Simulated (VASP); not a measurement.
Write the native input for VASP 6.6.1 that does the following.

* Task: single point
* Functional: r2SCAN
* Potentials or basis: VASP PAW PBE potentials, release 64 (W_sv, C)
* Cutoff: 520 eV
* k mesh: 24 × 24 × 18
* Occupations: gaussian, width 0.1 eV
* Spin: no spin polarisation
* Dipole correction: no
* Further INCAR settings: ALGO = Normal; EDIFF = 1e-07; NBANDS = 16

WC:

```
CELL_PARAMETERS angstrom
2.91210 0.00000 0.00000
-1.45605 2.52195 0.00000
0.00000 0.00000 2.83619
ATOMIC_POSITIONS crystal
W 0.00000 0.00000 0.00000
C 0.66667 0.33333 0.50000
```

One way to write it, as run:

POSCAR

```
WC
1.0
    2.9120958982      0.0000000000      0.0000000000
   -1.4560479491      2.5219490261      0.0000000000
    0.0000000000      0.0000000000      2.8361909727
W C
1 1
Direct
    0.0000000000      0.0000000000      0.0000000000
    0.6666666667      0.3333333333      0.5000000000
```

INCAR.step1

```
ALGO = Normal
EDIFF = 1E-4
ENCUT = 520
GGA = PE
ISMEAR = 0
LASPH = True
LCHARG = False
LREAL = False
LWAVE = True
NBANDS = 16
NELM = 100
PREC = Accurate
SIGMA = 0.1
```

INCAR.step2

```
ALGO = Normal
EDIFF = 1E-7
ENCUT = 520
ISIF = 2
ISMEAR = 0
ISTART = 1
LASPH = True
LCHARG = False
LMIXTAU = True
LREAL = False
LWAVE = False
METAGGA = R2SCAN
NBANDS = 16
NELM = 100
PREC = Accurate
SIGMA = 0.1
```

KPOINTS

```
k-points
0
Gamma
  24 24 18
```

Potentials or basis: VASP PAW PBE potentials, release 64 (W_sv, C).

Command:

```sh
$ cat potpaw_PBE.64/W_sv/POTCAR potpaw_PBE.64/C/POTCAR > POTCAR
$ cp INCAR.step1 INCAR
$ mpirun -np 1 vasp_std > vasp.out
$ cp INCAR.step2 INCAR
$ mpirun -np 1 vasp_std > vasp.out
```

Results of the run:

| Quantity | Value |
| --- | --- |
| Pressure | 1.9 GPa |
| Band gap on the k mesh | zero (bands 9 and 10 overlap by 1.34 eV) |

Caveat: the PAW data sets were made with another functional, which shifts forces and pressure a little; spin-orbit coupling is left out, which moves the levels of the heavy elements.

Run time: 6.1 min on 1 thread of AMD EPYC 9R45 96-Core Processor (Zen 5) (shared host), peak memory 0.29 GiB.
